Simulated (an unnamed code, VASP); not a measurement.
Ba2Os in VASP and in the unnamed code

```
Os Ba
1.0
     0.00000    4.15764    0.00000
     4.15764    0.00000    0.00000
     2.07882    2.07882   -7.39656
Os Ba
1 2
Direct
  0.00000 0.00000 0.00000
  0.37000 0.37000 0.26000
  0.63000 0.63000 0.74000
```

Alike in both runs: task relaxation of cell and atoms; functional PBEsol; k mesh 5 × 5 × 5; no spin polarisation.

|  | VASP | unnamed code |
| --- | --- | --- |
| version | VASP 6.6.1 | unnamed code |
| potentials or method | VASP PAW PBE potentials, release 64 (Os, Ba_sv), cutoff 600 eV | PAW plane waves |
| occupations | fermi-dirac, width 0.1 eV | fermi-dirac |
| valence electrons in the cell | 28 | 36 |

The unnamed code gave:

```
gap on the k mesh at the Fermi level, each at its own relaxed structure (eV) : none
relaxed volume (Å³/atom)                                                     : 32.84
relaxed cell length with the largest relative difference (Å)                 : 3.648
```

What did VASP give for the same quantities?

gap on the k mesh at the Fermi level, each at its own relaxed structure (eV): none; relaxed volume (Å³/atom): 34.10; relaxed cell length with the largest relative difference (Å): 3.705.

VASP's potentials were made for PBE, not for PBEsol. A gap of «none» marks a metal or a gap that the smearing closes. VASP's potentials hold 28 valence electrons a cell and the unnamed code's 36, so a difference there can come from the potentials and not from the codes. The unnamed code's warnings: structure snapped to symmetry.

Neither program's run includes spin-orbit coupling. Noted on VASP's run: the volume moved by over 15 %.

How long it took:

|  | VASP | unnamed code |
| --- | --- | --- |
| wall time | not given | 34 s |
| run on | 1 core | 1 thread |
| processor | Intel Xeon Platinum 8259CL (Skylake/Cascade Lake) | Arm Neoverse V2 |
| launch command | `mpirun -np 1 vasp_std > vasp.out` | `dft run input.yaml --threads 1 --pin off --max-ram 2560MiB --backend cpu --events-out ev --progress --plain --runs-dir out` |

Each time is that of a single run on a host shared with other jobs, which can slow it. The unnamed code's time covers its whole relaxation, of 10 steps. The unnamed code was a development build.
